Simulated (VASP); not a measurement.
A run of VASP 6.6.1:

File POSCAR:

```
Mg
1.0
    3.2146991900      0.0000000000      0.0000000000
   -1.6073496000      2.7840111700      0.0000000000
    0.0000000000      0.0000000000      5.2203000000
Mg
2
Direct
    0.3333333300      0.6666666700      0.2500000000
    0.6666666700      0.3333333300      0.7500000000
```

The input INCAR.step1:

```
ALGO     = Normal         # electronic algorithm
EDIFF    = 1E-5           # SCF threshold, eV
ENCUT    = 660            # plane-wave cutoff, eV
GGA      = PE             # functional
GGA_COMPAT= False        
ISMEAR   = 0              # smearing method
LASPH    = True           # aspherical terms in the spheres
LCHARG   = False          # write CHGCAR
LREAL    = False          # projectors in reciprocal space
LWAVE    = True           # write WAVECAR
NBANDS   = 9              # bands
NELM     = 120            # most SCF steps
PREC     = Accurate       # precision mode
SIGMA    = 0.1            # smearing width, eV
```

File INCAR.step2:

```
ALGO     = Normal         # electronic algorithm
EDIFF    = 1E-6           # SCF threshold, eV
ENCUT    = 660            # plane-wave cutoff, eV
GGA_COMPAT= False        
ISIF     = 2              # what is computed and relaxed
ISMEAR   = 0              # smearing method
ISTART   = 1            
LASPH    = True           # aspherical terms in the spheres
LCHARG   = False          # write CHGCAR
LMIXTAU  = True         
LREAL    = False          # projectors in reciprocal space
LWAVE    = False          # write WAVECAR
METAGGA  = R2SCAN         # meta-GGA
NBANDS   = 9              # bands
NELM     = 120            # most SCF steps
PREC     = Accurate       # precision mode
SIGMA    = 0.1            # smearing width, eV
```

The input KPOINTS:

```
k-points
0
Gamma
  11 11 6
```

Potentials or basis: VASP PAW PBE potentials, release 64 (Mg).

Command:

```console
$ cat potpaw_PBE.64/Mg/POTCAR > POTCAR
$ cp INCAR.step1 INCAR
$ mpirun -np 1 vasp_std > vasp.out
$ cp INCAR.step2 INCAR
$ mpirun -np 1 vasp_std > vasp.out
```

Hardware: 1 thread of Intel(R) Xeon(R) Processor (Emerald Rapids), with other jobs on the host.

**Question.** How long does it take, and how much memory?

**Answer.** Run time: 110 s on 1 thread of Intel(R) Xeon(R) Processor (Emerald Rapids) (shared host), peak memory 0.21 GiB. Counts: k points 64.
